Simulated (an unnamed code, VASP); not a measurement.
## Hg3O2 in VASP and in the unnamed code

```
Hg O
1.0
     2.94342    1.69938    7.26123
    -2.94342    1.69938    7.26123
     0.00000   -3.39877    7.26123
Hg O
6 4
Direct
  0.02014 0.47986 0.75000
  0.75000 0.02014 0.47986
  0.47986 0.75000 0.02014
  0.97986 0.52014 0.25000
  0.25000 0.97986 0.52014
  0.52014 0.25000 0.97986
  0.90336 0.90336 0.90336
  0.59664 0.59664 0.59664
  0.09664 0.09664 0.09664
  0.40336 0.40336 0.40336
```

Alike in both runs: functional PBE; k mesh 6 × 6 × 6; occupations gaussian, width 0.1 eV; no spin polarisation.

The unnamed code relaxed the structure, and its values are those at the end. VASP's run is a single point on that final structure, the one shown.

```csv
,VASP,unnamed code
version,VASP 6.6.1,unnamed code
potentials or method,"VASP PAW PBE potentials, release 64 (Hg, O)","scalar-relativistic, plane waves, PAW"
plane-wave cutoff (eV),520,420
valence electrons in the cell,96,144
```

The unnamed code gave:

* gap on the k mesh at the Fermi level (eV): 1.40
* least direct gap on the mesh (eV): 1.40
* pressure (GPa): 0.0
* rms of the force components (eV/Å): 0.000

Task: What did VASP give for the same quantities?

Result: gap on the k mesh at the Fermi level (eV): 1.39; least direct gap on the mesh (eV): 1.39; pressure (GPa): 0.9; rms of the force components (eV/Å): 0.019.

VASP's potentials hold 96 valence electrons a cell and the unnamed code's 144, so a difference there can come from the potentials and not from the codes.

Spin-orbit coupling is off throughout.

Time and hardware:

|  | VASP | unnamed code |
| --- | --- | --- |
| wall time | not given | 5.9 min |
| run on | 1 core | 1 thread |
| processor | Intel Xeon Platinum 8488C (Sapphire Rapids) | AMD EPYC 9R45 (Zen 5) |
| launch command | `mpirun -np 1 vasp_std > vasp.out` | `dft run input.yaml --threads 1 --pin off --max-ram 2560MiB --backend cpu --events-out ev --progress --plain --runs-dir out` |

Each time is that of a single run on a host shared with other jobs, which can slow it. The unnamed code's time covers its whole relaxation, of 30 steps. The unnamed code was a development build.
